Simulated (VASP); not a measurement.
AlIn5N6, 12 atoms in the cell. It takes space group P-3m1 (No. 164, trigonal). Conventional cell: a = 3.641 Å, b = 3.641 Å, c = 17.840 Å, α = 90.00°, β = 90.00°, γ = 120.00°. Al (site symmetry -3m) has 6 N at 2.57 Å within 3.4 Å. Within 3.4 Å of In (site symmetry 3m) lie 6 N at 2.57 Å. Within 3.4 Å of In (site symmetry -3m) lie 6 N at 2.57 Å. In (site symmetry 3m) has 6 N at 2.57 Å within 3.4 Å. Within 3.4 Å of N (site symmetry 3m) lie 6 In at 2.57 Å. Within 3.4 Å of N (site symmetry 3m) lie 6 In at 2.57 Å. Within 3.4 Å of N (site symmetry 3m) lie 3 Al at 2.57 Å and 3 In at 2.57 Å. 

- Program: VASP 6.6.1
- Task: single point
- Functional: PBE
- Potentials or basis: VASP PAW PBE potentials, release 64 (Al, In_d, N)
- Cutoff: 600 eV
- k mesh: 6 × 6 × 1
- Occupations: gaussian, width 0.1 eV
- Spin: collinear spin, ferromagnetic start
- Starting moments: [0.0, 0.0, 0.0, 0.0, 0.0, 0.0, 1.0, 1.0, 1.0, 1.0, 1.0, 1.0] μB
- Dipole correction: no
- Further INCAR settings: ALGO = Normal; EDIFF = 1e-06; NBANDS = 65

Potentials or basis: VASP PAW PBE potentials, release 64 (Al, In_d, N).

Launch:

```bash
$ cat potpaw_PBE.64/Al/POTCAR potpaw_PBE.64/In_d/POTCAR potpaw_PBE.64/N/POTCAR > POTCAR
$ mpirun -np 1 vasp_std > vasp.out
```

Hardware: 1 thread of Oxide Virtual Turin-like Processor, on a shared host.

Task: Estimate the wall time of this run.

Result: It took 7.9 min on 1 thread of Oxide Virtual Turin-like Processor (shared host), peak memory 0.5 GiB. Counts: scf iterations 20, k points 7.
